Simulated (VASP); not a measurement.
Input of a VASP 6.6.1 run:

Contents of INCAR:

```
  PREC = Accurate
  ENCUT = 520
  EDIFF = 1E-6
  ISMEAR = 0
  SIGMA = 0.2
  LREAL = F
  LASPH = T
  NELM = 100
  ALGO = Normal
  ISIF = 2
  LWAVE = F
  LCHARG = F
  GGA = PE
  NBANDS = 13
```

The input KPOINTS:

```
Automatic mesh
0
Gamma
  7 7 7
```

The input POSCAR:

```
LaH
1.0
   -1.8640083789      1.8640083789      2.6352178042
    1.8640083789     -1.8640083789      2.6352178042
    1.8640083789      1.8640083789     -2.6352178042
La H
1 1
Direct
    0.0000000000      0.0000000000      0.0000000000
    0.5000000000      0.5000000000      0.0000000000
```

Potentials or basis: VASP PAW PBE potentials, release 64 (La, H).

Launch:

```sh
$ cat potpaw_PBE.64/La/POTCAR potpaw_PBE.64/H/POTCAR > POTCAR
$ mpirun -np 1 vasp_std > vasp.out
```

Predict the band gap on the k mesh.

zero (bands 6 and 7 overlap by 1.30 eV).

What does it give for the pressure?

-0.1 GPa.

Caveat: spin-orbit coupling is left out, which moves the levels of the heavy elements.

Cost: the PBE single point behind this (2 atoms in its input) took 11 s of wall time on one MPI rank of Intel Xeon 6975P-C (Granite Rapids). The host was shared with other jobs.
